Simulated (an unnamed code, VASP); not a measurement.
## One calculation of YN, two programs

```
Y N
1.0
     0.00000    2.63933    2.63933
     2.63933    0.00000    2.63933
     2.63933    2.63933    0.00000
Y N
1 1
Direct
  0.00000 0.00000 0.00000
  0.25000 0.25000 0.25000
```

Alike in both runs: task electric field gradients; functional PBE; k mesh 12 × 12 × 12; occupations fermi-dirac, width 0.08 eV; no spin polarisation.

```csv
,VASP,unnamed code
version,VASP 6.6.1,unnamed code
potentials or method,"VASP PAW PBE potentials, release 64 (Y_sv, N), cutoff 520 eV","all-electron PAW with datasets made for the crystal, scalar-relativistic"
```

The unnamed code gave:

```
pressure (GPa) : 0.0
```

Problem. Estimate VASP's values.

Solution. Pressure (GPa): -0.1.

The unnamed code ran all-electron here, and VASP with PAW potentials.
